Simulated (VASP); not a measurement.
# Bi2Te3 (P-3m1) in VASP: a series of runs, part 2 of 2

VASP 6.6.1. Earlier steps stand in the parts before.

## Step 3: Single point, PBEsol (the distance across one plane changed)

Input file INCAR:

```
  PREC = Accurate
  ENCUT = 500
  EDIFF = 1E-6
  ISMEAR = 0
  SIGMA = 0.03
  LREAL = False
  LASPH = True
  NELM = 120
  ALGO = Normal
  ISIF = 2
  LWAVE = False
  LCHARG = True
  GGA = PS
  LELF = True
  LVHAR = True
  NBANDS = 85
  GGA_COMPAT = False
```

Input file KPOINTS:

```
regular mesh
0
Gamma
  9 9 2
```

Input file POSCAR:

```
Bi2Te3
1.0
   -4.3808388124      0.0000000000      0.0000000000
   -2.1904194062     -3.7939177014      0.0000000000
    0.0000000000      0.0000000000     33.3232969145
Bi Te
6 9
Direct
    0.6666666667      0.6666666667      0.5155072717
    1.0000000000      0.0000000000      0.2121829739
    0.3333333333      0.3333333333      0.8188315696
    0.6666666667      0.6666666667      0.6978202520
    1.0000000000      0.0000000000      0.3944959542
    0.3333333333      0.3333333333      0.0911716564
    0.6666666667      0.6666666667      0.1516773151
    0.0000000000      1.0000000000      0.7583259108
    0.3333333333      0.3333333333      0.4550016130
    0.6666666667      0.6666666667      0.3427774027
    1.0000000000      0.0000000000      0.0394531049
    0.3333333333      0.3333333333      0.6461017005
    0.6666666667      0.6666666667      0.8705501211
    1.0000000000      0.0000000000      0.5672258232
    0.3333333333      0.3333333333      0.2639015254
```

Potentials or basis: VASP PAW PBE potentials, release 64 (Bi_d, Te).

The run is started by

```bash
$ cat potpaw_PBE.64/Bi_d/POTCAR potpaw_PBE.64/Te/POTCAR > POTCAR
$ mpirun -np 1 vasp_std > vasp.out
```

OUTCAR:

```text
PREC = Accurate
   ENCUT = 500
   EDIFF = 1E-6
   ISMEAR = 0
   LREAL = False
   LASPH = True
   NELM = 120
   ISIF = 2
   GGA = PS

 ion  position               nearest neighbor table
   1  0.667  0.667  0.516-  14 3.06  14 3.06  14 3.06   9 3.23   9 3.23   9 3.23
   2  0.000  0.000  0.212-  15 3.06  15 3.06  15 3.06   7 3.23   7 3.23   7 3.23
   3  0.333  0.333  0.819-  13 3.06  13 3.06  13 3.06   8 3.23   8 3.23   8 3.23
   4  0.667  0.667  0.698-  12 3.06  12 3.06  12 3.06   8 3.23   8 3.23   8 3.23
   5  0.000  0.000  0.394-  10 3.06  10 3.06  10 3.06   9 3.23   9 3.23   9 3.23
   6  0.333  0.333  0.091-  11 3.06  11 3.06  11 3.06   7 3.23   7 3.23   7 3.23
   7  0.667  0.667  0.152-   6 3.23   6 3.23   6 3.23   2 3.23   2 3.23   2 3.23
   8  0.000  0.000  0.758-   4 3.23   3 3.23   4 3.23   3 3.23   4 3.23   3 3.23
   9  0.333  0.333  0.455-   1 3.23   1 3.23   1 3.23   5 3.23   5 3.23   5 3.23
  10  0.667  0.667  0.343-   5 3.06   5 3.06   5 3.06  15 3.65  15 3.65  15 3.65
  11  0.000  0.000  0.039-   6 3.06   6 3.06   6 3.06
  12  0.333  0.333  0.646-   4 3.06   4 3.06   4 3.06  14 3.65  14 3.65  14 3.65
  13  0.667  0.667  0.871-   3 3.06   3 3.06   3 3.06
  14  0.000  0.000  0.567-   1 3.06   1 3.06   1 3.06  12 3.65  12 3.65  12 3.65
  15  0.333  0.333  0.264-   2 3.06   2 3.06   2 3.06  10 3.65  10 3.65  10 3.65

  LATTYP: Found a hexagonal cell.
 ALAT       =     4.3808388124
 C/A-ratio  =     7.6066019184

  Lattice vectors:

 A1 = (   2.1904194062,   3.7939177014,   0.0000000000)
 A2 = (  -4.3808388124,   0.0000000000,   0.0000000000)
 A3 = (   0.0000000000,   0.0000000000,  33.3232969145)

Analysis of symmetry for initial positions (statically):
=====================================================================
 Subroutine PRICEL returns:
 Original cell was already a primitive cell.

 Routine SETGRP: Setting up the symmetry group for a
 hexagonal supercell.

 Subroutine GETGRP returns: Found 12 space group operations
 (whereof  6 operations were pure point group operations)
 out of a pool of 24 trial point group operations.

The static configuration has the point symmetry C_3v.
 The point group associated with its full space group is D_3d.

Analysis of symmetry for dynamics (positions and initial velocities):
=====================================================================
 Subroutine PRICEL returns:
 Original cell was already a primitive cell.

 Routine SETGRP: Setting up the symmetry group for a
 hexagonal supercell.

 Subroutine GETGRP returns: Found 12 space group operations
 (whereof  6 operations were pure point group operations)
 out of a pool of 24 trial point group operations.

The dynamic configuration has the point symmetry C_3v.
 The point group associated with its full space group is D_3d.

 Subroutine INISYM returns: Found 12 space group operations
 (whereof  6 operations are pure point group operations),
 and found     1 'primitive' translations

----------------------------------------------------------------------------------------

                                     Primitive cell

  volume of cell :     553.8513

  direct lattice vectors                    reciprocal lattice vectors
    -4.380838812  0.000000000  0.000000000    -0.228266787  0.131789891  0.000000000
[... 101 lines left out ...]
 SYSTEM =  unknown system
   PREC   = accura    normal or accurate (medium, high low for compatibility)
   ISTART =      0    job   : 0-new  1-cont  2-samecut
   ICHARG =      2    charge: 1-file 2-atom 10-const
   ISPIN  =      1    spin polarized calculation?
   LNONCOLLINEAR =      F non collinear calculations
   LSORBIT =      F    spin-orbit coupling
   LASPH  =      T    aspherical Exc in radial PAW
   ENCUT  =  500.0 eV  36.75 Ry    6.06 a.u.   7.99  7.99 60.76*2*pi/ulx,y,z
   NELM   =    120;   NELMIN=  2; NELMDL= -5     # of ELM steps
   EDIFF  = 0.1E-05   stopping-criterion for ELM
   LREAL  =      F    real-space projection
   EDIFFG = 0.1E-04   stopping-criterion for IOM
   NSW    =      0    number of steps for IOM
   IBRION =     -1    ionic relax: 0-MD 1-quasi-New 2-CG
   NFREE  =      0    steps in history (QN), initial steepest desc. (CG)
   ISIF   =      2    stress and relaxation
   ISYM   =      2    0-nonsym 1-usesym 2-fastsym
   POTIM  = 0.5000    time-step for ionic-motion
   TEBEG  =    0.0;   TEEND  =   0.0 temperature during run
   PSTRESS=    0.0 pullay stress
   NELECT =     144.0000    total number of electrons
   NUPDOWN=      -1.0000    fix difference up-down
   EMIN   =  10.00;   EMAX   =-10.00  energy-range for DOS
   EFERMI =   0.00;   METHOD = LEGACY
   ISMEAR =     0;   SIGMA  =   0.03  broadening in eV -4-tet -1-fermi 0-gaus
   EFERMI_NEDOS =   21; number of points for ismear=-14 and -15
   IALGO  =     38    algorithm
   IMIX   =      4    mixing-type and parameters
     AMIX     =   0.40;   BMIX     =  1.00
     AMIX_MAG =   1.60;   BMIX_MAG =  1.00
  volume/ion in A,a.u.               =      36.92       249.17
  Fermi-wavevector in a.u.,A,eV,Ry     =   1.044876  1.974529 14.854367  1.091765
  Thomas-Fermi vector in A             =   2.179647
   LORBIT       =      0    0 simple, 1 ext, 2 COOP (PROOUT), +10 PAW based schemes
   GGA     = PS    functional components
   LHFCALC =     F    Hartree Fock is set to
   AEXX    =    0.0000 exact exchange contribution
   IVDW    =     0    specifies the selected vdW correction
   LEPSILON=     F    determine dielectric tensor
   LRPA    =     F    only Hartree local field effects (RPA)
 non-spin polarized calculation
 Gauss-broadening in eV      SIGMA  =   0.03
  energy-cutoff  :      500.00
  volume of cell :      553.85
 maximum number of plane-waves:     14124
   NGX = 15   NGY = 15   NGZ =121

 number of electron     143.9999999 magnetization

 Free energy of the ion-electron system (eV)
  ---------------------------------------------------
  ext. energy  EPLUGINS =         0.00000000
  ---------------------------------------------------
  free energy    TOTEN  =       -60.71011826 eV

  energy without entropy =      -60.71011826  energy(sigma->0) =      -60.71011826

 E-fermi :   5.1492     XC(G=0):  -8.8891

 val. band max:        5.0025858743   @ k =   0.0000   0.0000   0.0000
 cond. band min:       5.3902440151   @ k =   0.0000   0.0000   0.0000
 fundamental gap:      0.3876581408
 Fermi energy:         5.1492122053

 k-point     1 :       0.0000    0.0000    0.0000
  band No.  band energies     occupation
      1     -17.9724      2.00000
      2     -17.9724      2.00000
      3     -17.9723      2.00000
      4     -17.9723      2.00000
      5     -17.9685      2.00000
      6     -17.9685      2.00000
[... 2077 lines left out ...]
     83       8.5384      0.00000
     84       8.6204      0.00000
 [bands above 84 left out]

------------------------ aborting loop because EDIFF is reached ----------------------------------------

  FORCE on cell =-STRESS in cart. coord.  units (eV):
  Direction    XX          YY          ZZ          XY          YZ          ZX
  --------------------------------------------------------------------------------------
  -------------------------------------------------------------------------------------
  Total       -0.7852026     -0.7852026     -0.4886606     -0.0000000      0.0000000     -0.0000000
  in kB       -2.2714291     -2.2714291     -1.4135941     -0.0000000      0.0000000     -0.0000000
  external PRESSURE =      -1.9854841 kB  Pullay stress =       0.0000000 kB

 VOLUME and BASIS-vectors are now :
 -----------------------------------------------------------------------------
  energy-cutoff  :      500.00
  volume of cell :      553.85
      direct lattice vectors                 reciprocal lattice vectors
    -4.380838812  0.000000000  0.000000000    -0.228266787  0.131789891  0.000000000
    -2.190419406 -3.793917701  0.000000000     0.000000000 -0.263579782  0.000000000
     0.000000000  0.000000000 33.323296914     0.000000000  0.000000000  0.030009035

 POSITION                                       TOTAL-FORCE (eV/Angst)
 -----------------------------------------------------------------------------------
     -4.38084     -2.52928     17.17840        -0.000000     -0.000000     -0.002190
      0.00000      0.00000      7.07064        -0.000000     -0.000000     -0.020480
     -2.19042     -1.26464     27.28617        -0.000000      0.000000      0.134071
     -4.38084     -2.52928     23.25367         0.000000      0.000000      0.020480
      0.00000      0.00000     13.14591         0.000000     -0.000000      0.002190
     -2.19042     -1.26464      3.03814         0.000000     -0.000000     -0.134071
     -4.38084     -2.52928      5.05439         0.000000     -0.000000      0.003101
      0.00000      0.00000     25.26992         0.000000     -0.000000     -0.003101
     -2.19042     -1.26464     15.16215        -0.000000     -0.000000      0.000000
     -4.38084     -2.52928     11.42247         0.000000      0.000000     -0.013762
      0.00000      0.00000      1.31471         0.000000     -0.000000      0.128647
     -2.19042     -1.26464     21.53024         0.000000     -0.000000     -0.023689
     -4.38084     -2.52928     29.00960         0.000000     -0.000000     -0.128647
      0.00000      0.00000     18.90183        -0.000000     -0.000000      0.013762
     -2.19042     -1.26464      8.79407        -0.000000     -0.000000      0.023689
 -----------------------------------------------------------------------------------
    total drift:                               -0.000000     -0.000000     -0.000134

  FREE ENERGIE OF THE ION-ELECTRON SYSTEM (eV)
  ---------------------------------------------------
  free  energy   TOTEN  =       -60.7101182601 eV

  energy  without entropy=      -60.7101182601  energy(sigma->0) =      -60.71011826
```

Wall time 46 min (1 thread of Oxide Virtual Turin-like, shared host); peak memory 1 GiB.

What came out:

```
Free energy            : -60.7101 eV
Pressure               : -0.2 GPa
Largest force          : 0.134 eV/Å
Band gap on the k mesh : 0.39 eV
```

Forces on the atoms (eV/Å):
```
Bi   0.000  0.000 -0.002
Bi   0.000  0.000 -0.020
Bi   0.000  0.000  0.134
Bi   0.000  0.000  0.020
Bi   0.000  0.000  0.002
Bi   0.000  0.000 -0.134
Te   0.000  0.000  0.003
Te   0.000  0.000 -0.003
Te   0.000  0.000  0.000
Te   0.000  0.000 -0.014
Te   0.000  0.000  0.129
Te   0.000  0.000 -0.024
Te   0.000  0.000 -0.129
Te   0.000  0.000  0.014
Te   0.000  0.000  0.024
```

Stress tensor (GPa, compression positive):
```
-0.23  0.00  0.00
 0.00 -0.23  0.00
 0.00  0.00 -0.14
```

Caveat: the cell differs from its parent crystal (the distance across one plane changed); the PAW data sets were made with another functional, which shifts forces and pressure a little; spin-orbit coupling is left out, which moves the levels of the heavy elements. A k mesh can miss the band edges.
